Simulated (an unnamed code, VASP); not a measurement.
One calculation of ZrO2, two programs

```xyz
6
Lattice="4.8677 0.0000 0.0000 0.0000 4.8677 0.0000 0.0000 0.0000 3.2570" Properties=species:S:1:pos:R:3 pbc="T T T"
Zr    0.0000    0.0000    0.1875
Zr    2.4338    2.4338    1.4410
O     3.3793    1.4883   -0.0627
O     0.9455    0.9455    1.6912
O     3.9221    3.9221    1.6912
O     1.4883    3.3793   -0.0627
```

Change from the starting cell: mode 5 (124.3 1/cm) frozen in, largest displacement +0.188 Å.

Alike in both runs: task single point; functional r2SCAN; k mesh 6 × 6 × 8; occupations gaussian, width 0.05 eV; no spin polarisation.

|  | VASP | unnamed code |
| --- | --- | --- |
| version | VASP 6.6.1 | unnamed code |
| potentials or method | VASP PAW PBE potentials, release 64 (Zr_sv, O) | scalar-relativistic, plane waves, PAW |
| plane-wave cutoff (eV) | 660 | 500 |
| valence electrons in the cell | 48 | 48 |

```csv
,VASP,unnamed code,unnamed code less VASP
gap on the k mesh at the Fermi level (eV),4.28,4.29,+0.014
least direct gap on the mesh (eV),4.33,4.34,+0.013
pressure (GPa),1.4,1.2,-0.15
"traceless stress, the component that is largest in VASP (GPa)",0.92,0.74,-0.185
rms of the force components (eV/Å),0.423,0.406,-0.0170
```

VASP's potentials were made for PBE, not for r2SCAN. Atom by atom the forces differ by 0.021 eV/Å (rms over components).

Run times:

- unnamed code: 11 s of wall time on 2 threads of an AMD EPYC 7R32 (Zen 2), started by `dft run input.yaml --threads 2 --pin off --max-ram 5120MiB --backend cpu --events-out ev --progress --plain --runs-dir out`.

Each time is that of a single run on a shared host, so it is rough. A time includes anything else that the run computed. The unnamed code was a development build.
